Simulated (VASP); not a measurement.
## GeN: relaxation of cell and atoms with PBE

Crystal: GeN.

```
Ge N
1.0
     2.03456   -3.49517    0.00000
     2.03456    3.49517    0.00000
     0.00000    0.00000    5.45448
Ge N
4 4
Direct
  0.62591 0.37409 0.75000
  0.37409 0.62591 0.25000
  0.34486 0.34486 0.50000
  0.65514 0.65514 0.00000
  0.44151 0.90565 0.84034
  0.55849 0.09435 0.34034
  0.90565 0.44151 0.15966
  0.09435 0.55849 0.65966
```

The cell was generated, and may not be a known phase.

| Property | Result |
| --- | --- |
| Program | VASP 6.6.1 |
| Task | relaxation of cell and atoms |
| Functional | PBE |
| Potentials or basis | VASP PAW PBE potentials, release 64 (Ge_d, N) |
| Cutoff | 600 eV |
| k mesh | 6 × 6 × 4 |
| Occupations | gaussian, width 0.1 eV |
| Spin | no spin polarisation |
| Dipole correction | no |
| Further INCAR settings | ALGO = Normal; EDIFF = 1e-06; IBRION = 2; EDIFFG = -0.04; NSW = 90; ISIF = 3 |

```
Relaxed volume                        : 14.05 Å³/atom
Relaxed cell                          : a = 4.887 Å, b = 4.887 Å, c = 6.533 Å, α = 90.00°, β = 90.00°, γ = 133.93°
Space group after relaxing (to 0.1 Å) : C222_1 (No. 20)
Energy gained by relaxing             : 3885.5 meV/atom
Ionic steps                           : 75
Pressure after relaxing               : -0.1 GPa
Largest force after relaxing          : 0.030 eV/Å
Band gap on the k mesh                : zero (bands 38 and 39 overlap by 0.81 eV)
```

Forces in eV/Å, atoms in the order of the input:
```
Ge   0.000  0.022  0.000
Ge   0.000 -0.022  0.000
Ge  -0.019  0.000  0.000
Ge   0.019  0.000  0.000
N   -0.002  0.020 -0.022
N    0.002 -0.020 -0.022
N   -0.002 -0.020  0.022
N    0.002  0.020  0.022
```

Stress tensor (GPa, compression positive):
```
 0.03  0.00  0.00
 0.00 -0.45  0.00
 0.00  0.00  0.05
```

Step by step:
```tsv
step	energy change (eV)	largest force (eV/Å)	pressure (GPa)	volume (Å³)
1	0.0000	22.3406	182.00	77.58
3	-24.2991	4.0802	-4.93	142.03
5	-25.0791	6.6416	11.85	116.68
7	-27.7915	3.1942	-13.58	139.79
9	-28.6024	6.5338	12.76	121.04
11	-29.3231	0.7158	-1.01	125.87
13	-29.4209	0.6049	-0.25	124.89
15	-29.6101	0.6390	0.25	121.65
17	-29.7916	0.7139	2.83	120.17
19	-29.8428	2.3111	5.78	118.68
21	-29.9265	2.1447	5.33	118.68
23	-30.1953	1.0564	3.13	118.44
25	-30.2020	1.2052	3.17	118.30
27	-30.2109	0.9625	2.71	118.18
29	-30.2589	0.5451	1.49	118.57
31	-30.3400	1.1913	-1.95	120.23
33	-30.5117	0.7991	-1.97	120.70
35	-30.6216	1.8603	-0.67	121.64
37	-30.7472	0.5088	-2.02	120.88
39	-30.8025	0.5066	-2.33	118.89
41	-30.8237	1.4705	3.79	110.94
43	-30.8901	0.4914	0.73	113.15
45	-30.9184	0.3651	0.74	111.59
47	-30.9544	0.9769	1.33	110.80
49	-30.9776	0.2073	0.16	111.26
51	-30.9824	0.1949	-0.32	111.30
53	-31.0029	0.2154	0.46	110.82
55	-31.0060	0.2711	0.97	110.53
57	-31.0173	0.5163	-0.27	111.19
59	-31.0353	0.4647	-0.33	111.61
61	-31.0506	0.3928	-1.14	113.50
63	-31.0652	0.2077	0.01	112.50
65	-31.0701	0.2540	0.24	112.30
67	-31.0773	0.1880	0.24	111.50
69	-31.0816	0.0627	0.30	111.80
71	-31.0830	0.0921	0.15	112.13
73	-31.0834	0.0493	-0.13	112.26
75	-31.0844	0.0297	-0.12	112.38
```

Final structure:
```cif
data_structure
_symmetry_space_group_name_H-M 'P 1'
_symmetry_Int_Tables_number 1
_cell_length_a 4.8871
_cell_length_b 4.8871
_cell_length_c 6.5332
_cell_angle_alpha 90.000
_cell_angle_beta 90.000
_cell_angle_gamma 133.927
_cell_volume 112.38
loop_
_atom_site_label
_atom_site_type_symbol
_atom_site_fract_x
_atom_site_fract_y
_atom_site_fract_z
_atom_site_occupancy
Ge1 Ge 0.65786 0.34214 0.75000 1
Ge2 Ge 0.34214 0.65786 0.25000 1
Ge3 Ge 0.11921 0.11921 0.50000 1
Ge4 Ge 0.88079 0.88079 0.00000 1
N1 N 0.48350 0.83302 0.77367 1
N2 N 0.51650 0.16698 0.27367 1
N3 N 0.83302 0.48350 0.22633 1
N4 N 0.16698 0.51650 0.72633 1
```

Levels at points of the mesh, in eV from the Fermi level:
| k point | band 35 | band 36 | band 37 | band 38 | band 39 | band 40 | band 41 | band 42 |
| --- | --- | --- | --- | --- | --- | --- | --- | --- |
| (0.00, 0.00, 0.00) | -1.73 | -1.42 | -0.96 | 0.01 | 0.17 | 1.90 | 2.14 | 3.75 |
| (0.50, 0.00, 0.00) | -2.39 | -1.72 | -1.56 | -0.96 | 0.19 | 0.30 | 2.48 | 2.94 |
| (0.50, 0.50, 0.00) | -0.91 | -0.56 | -0.24 | -0.12 | 0.43 | 0.82 | 2.51 | 2.64 |
| (0.00, 0.00, 0.50) | -1.64 | -1.64 | -0.18 | -0.18 | 0.87 | 0.87 | 3.41 | 3.41 |
| (0.50, 0.00, 0.50) | -2.08 | -2.08 | -0.95 | -0.95 | 0.35 | 0.35 | 1.01 | 1.01 |
| (0.50, 0.50, 0.50) | -0.89 | -0.89 | -0.31 | -0.31 | 1.36 | 1.36 | 2.27 | 2.27 |

Wall time 58 min on 1 thread of Intel(R) Xeon(R) 6975P-C (Granite Rapids), with other jobs on the host, peak memory 0.3 GiB.

Caveat: the volume moved by over 15 % at a fixed basis, so the end points are rough.
